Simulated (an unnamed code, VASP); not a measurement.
## One calculation of Ru, two programs

Contents of POSCAR:

```
Ru
1.0
    2.7059477279      0.0000000000      0.0000000000
   -1.3529738639      2.3434194737      0.0000000000
    0.0000000000      0.0000000000      4.2579056513
Ru
2
Direct
    0.3333333333      0.6666666667      0.2500000000
    0.6666666667      0.3333333333      0.7500000000
```

INCAR.step1

```
SYSTEM = Ru
PREC = Accurate
ENCUT = 620
ISMEAR = -1
SIGMA = 0.1
LREAL = .False.
LASPH = .True.
NELM = 120
NBANDS = 23
GGA = PE
ALGO = Normal
EDIFF = 1E-5
LWAVE = .True.
LCHARG = .False.
GGA_COMPAT = .False.
```

INCAR.step2

```
SYSTEM = Ru
PREC = Accurate
ENCUT = 620
EDIFF = 1E-6
ISMEAR = -1
SIGMA = 0.1
LREAL = .False.
LASPH = .True.
NELM = 120
ALGO = Normal
ISIF = 2
LWAVE = .False.
LCHARG = .False.
METAGGA = R2SCAN
LMIXTAU = .True.
NBANDS = 23
ISTART = 1
GGA_COMPAT = .False.
```

Contents of KPOINTS:

```
regular mesh
0
Gamma
  13 13 8
  0 0 0
```

Input for the unnamed code:

```yaml
crystal:
  lattice:
    - [2.7059477279, 0.0, 0.0]
    - [-1.3529738639, 2.3434194737, 0.0]
    - [0.0, 0.0, 4.2579056513]
  atoms:
    - { symbol: Ru, position: [0.3333333333, 0.6666666667, 0.25] }
    - { symbol: Ru, position: [0.6666666667, 0.3333333333, 0.75] }
hamiltonian:
  xc: r2scan
  pseudopotentials:
    kind: paw
    paw:
      Ru: "pseudopotentials/Ru.paw"
basis:
  ecutwfc: 600
  fft_grid_basis: typed
kpoints:
  mp_grid: { grid: [13, 13, 8], shift: [0, 0, 0] }
magnetization:
  spin_polarized: false
scf:
  occupations: { method: fermi_dirac, width: 0.1 }
  lower_state_search: "off"
output:
  stress: true
```

Alike in both runs: task single point; functional r2SCAN; k mesh 13 × 13 × 8; occupations fermi-dirac, width 0.1 eV; no spin polarisation.

|  | VASP | unnamed code |
| --- | --- | --- |
| version | VASP 6.6.1 | unnamed code |
| potentials or method | VASP PAW PBE potentials, release 64 (Ru_sv) | plane waves (600 eV) with PAW, scalar-relativistic |
| plane-wave cutoff (eV) | 620 | 600 |
| valence electrons in the cell | 32 | 32 |

The unnamed code gave:

| Quantity | Value |
| --- | --- |
| pressure (GPa) | 0.0 |

Problem. Estimate VASP's values.

Solution. Pressure (GPa): 0.1.

VASP's potentials were made for PBE, not for r2SCAN.

Time and hardware:

|  | unnamed code | VASP |
| --- | --- | --- |
| wall time | 2.5 s | not given |
| run on | 2 threads | 1 core |
| processor | Intel Xeon 6975P-C (Granite Rapids) | Intel Xeon Platinum 8559C (Emerald Rapids) |
| launch command | `dft run input.yaml --threads 2 --pin off --max-ram 5120MiB --backend cpu --events-out ev --progress --plain --runs-dir out` | `mpirun -np 1 vasp_std > vasp.out` |

Each run was timed once on a host shared with other jobs, which can slow it. A time includes anything else that the run computed. The unnamed code was a development build.
